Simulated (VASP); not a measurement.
# TiO2: single point with r2SCAN

TiO2:

```
CELL_PARAMETERS angstrom
2.70603 -2.70666 0.00000
2.70603 2.70666 0.00000
-2.63353 0.00000 4.79664
ATOMIC_POSITIONS crystal
Ti 0.86589 0.13411 0.75000
Ti 0.13411 0.86589 0.25000
O 0.08876 0.33122 0.16715
O 0.91124 0.66878 0.83285
O 0.66878 0.91124 0.33285
O 0.33122 0.08876 0.66715
```

| Item | Value |
| --- | --- |
| Program | VASP 6.6.1 |
| Task | single point |
| Functional | r2SCAN |
| Potentials or basis | VASP PAW PBE potentials, release 64 (Ti_sv, O) |
| Cutoff | 660 eV |
| k mesh | 8 × 8 × 6 |
| Occupations | gaussian, width 0.01 eV |
| Spin | no spin polarisation |

```
Pressure               : -5.5 GPa
Largest force          : 0.198 eV/Å
Band gap on the k mesh : 2.46 eV (least direct gap 2.82 eV)
```

Forces on the atoms (eV/Å):
```
Ti   0.000 -0.092  0.000
Ti   0.000  0.092  0.000
O   -0.002  0.031 -0.196
O    0.002 -0.031  0.196
O    0.002  0.031  0.196
O   -0.002 -0.031 -0.196
```

Stress tensor (GPa, compression positive):
```
-5.50  0.00 -0.23
 0.00 -5.55  0.00
-0.23  0.00 -5.48
```

Levels at points of the mesh, in eV from the valence-band top:
| k point | band 21 | band 22 | band 23 | band 24 | band 25 | band 26 | band 27 | band 28 |
| --- | --- | --- | --- | --- | --- | --- | --- | --- |
| (0.00, 0.00, 0.00) | -0.79 | -0.76 | -0.46 | -0.45 | 2.46 | 3.18 | 4.21 | 4.22 |
| (0.50, 0.00, 0.00) | -1.86 | -0.93 | -0.91 | -0.66 | 3.61 | 3.75 | 3.76 | 4.01 |
| (0.50, 0.50, 0.00) | -2.19 | -1.89 | -0.02 | 0.00 | 3.61 | 3.65 | 3.90 | 4.24 |
| (0.00, 0.00, 0.50) | -1.29 | -1.29 | -0.15 | -0.15 | 2.81 | 2.81 | 4.05 | 4.05 |
| (0.50, 0.00, 0.50) | -1.89 | -0.91 | -0.91 | -0.66 | 3.46 | 3.84 | 3.88 | 3.88 |
| (0.50, 0.50, 0.50) | -2.04 | -2.04 | -0.02 | -0.02 | 3.64 | 3.64 | 4.08 | 4.08 |

It took 17 min on 1 thread of Oxide Virtual Turin-like Processor, on a shared host, peak memory 0.4 GiB.

Caveat: the cell stands under tension; the PAW data sets were made with another functional, which shifts forces and pressure a little. A k mesh can miss the band edges.
